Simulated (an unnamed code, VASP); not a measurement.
One calculation of SiRu2, two programs

```
Ru Si
1.0
    -2.84447    2.84447    2.42046
     2.84447   -2.84447    2.42046
     2.84447    2.84447   -2.42046
Ru Si
4 2
Cartesian
  0.8990 1.9454 2.4205
  1.9454 -0.8990 2.4205
  1.9454 0.8990 0.0000
  0.8990 3.7435 0.0000
  0.0000 0.0000 3.6307
  0.0000 0.0000 1.2102
```

Alike in both runs: functional r2SCAN; k mesh 10 × 10 × 10; occupations gaussian, width 0.1 eV; no spin polarisation.

The unnamed code relaxed the structure, and its values are those at the end. VASP's run is a single point on that final structure, the one shown.

```csv
,VASP,unnamed code
version,VASP 6.6.1,unnamed code
potentials or method,"VASP PAW PBE potentials, release 64 (Ru_pv, Si)","scalar-relativistic, plane waves, PAW"
plane-wave cutoff (eV),520,500
valence electrons in the cell,64,72
```

The unnamed code gave:

* gap on the k mesh at the Fermi level (eV): none
* pressure (GPa): 0.0
* rms of the force components (eV/Å): 0.000

Task: Which values does VASP return?

Result: gap on the k mesh at the Fermi level (eV): none; pressure (GPa): 0.8; rms of the force components (eV/Å): 0.005.

VASP's potentials were made for PBE, not for r2SCAN. A gap of «none» marks a metal or a gap that the smearing closes. VASP's potentials hold 64 valence electrons a cell and the unnamed code's 72, so a difference there can come from the potentials and not from the codes.

Time and hardware:

|  | unnamed code | VASP |
| --- | --- | --- |
| wall time | 244 s | not given |
| run on | 1 thread | 1 core |
| processor | Intel Xeon at 2.5 GHz (Skylake/Cascade Lake) | Intel Xeon 8259CL |
| launch command | `dft run input.yaml --threads 1 --pin off --max-ram 2560MiB --backend cpu --events-out ev --progress --plain --runs-dir out` | `mpirun -np 1 vasp_std > vasp.out` |

Each run was timed once on a shared host, so it is rough. The unnamed code's time covers its whole relaxation, of 3 steps. The unnamed code was a development build. These times show the scale of the cost.
